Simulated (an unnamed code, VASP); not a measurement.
**CaSi2S2 in VASP and in the unnamed code**

```
Ca Si S
1.0
    -2.14954    2.14954    5.37056
     2.14954   -2.14954    5.37056
     2.14954    2.14954   -5.37056
Ca Si S
1 2 2
Direct
  0.00000 0.00000 0.00000
  0.62978 0.62978 0.00000
  0.37022 0.37022 0.00000
  0.75000 0.25000 0.50000
  0.25000 0.75000 0.50000
```

Change from the starting cell: species swapped into the EuSi2Rh2 type (I4/mmm, No. 139).

Alike in both runs: task relaxation of cell and atoms; functional PBE; k mesh 6 × 6 × 6; occupations gaussian, width 0.1 eV; no spin polarisation.

|  | VASP | unnamed code |
| --- | --- | --- |
| version | VASP 6.6.1 | unnamed code |
| potentials or method | VASP PAW PBE potentials, release 64 (Ca_sv, Si, S) | scalar-relativistic, plane waves, PAW |
| plane-wave cutoff (eV) | 600 | 420 |
| valence electrons in the cell | 30 | 30 |

|  | VASP | unnamed code | unnamed code less VASP |
| --- | --- | --- | --- |
| gap on the k mesh at the Fermi level, each at its own relaxed structure (eV) | none | none | - |
| relaxed volume (Å³/atom) | 20.58 | 20.51 | -0.069 |
| relaxed length of the cell vector where the two differ most in proportion (Å) | 5.375 | 5.372 | -0.0036 |

A gap of «none» marks a metal or a gap that the smearing closes.

Run times:

- unnamed code: 86 s of wall time on 1 thread of an Arm Neoverse N1, started by `dft run input.yaml --threads 1 --pin off --max-ram 2560MiB --backend cpu --events-out ev --progress --plain --runs-dir out`.

Each time is that of a single run on a shared host, so it is rough. The unnamed code's time covers its whole relaxation, of 11 steps. The unnamed code was a development build. These times show the scale of the cost.
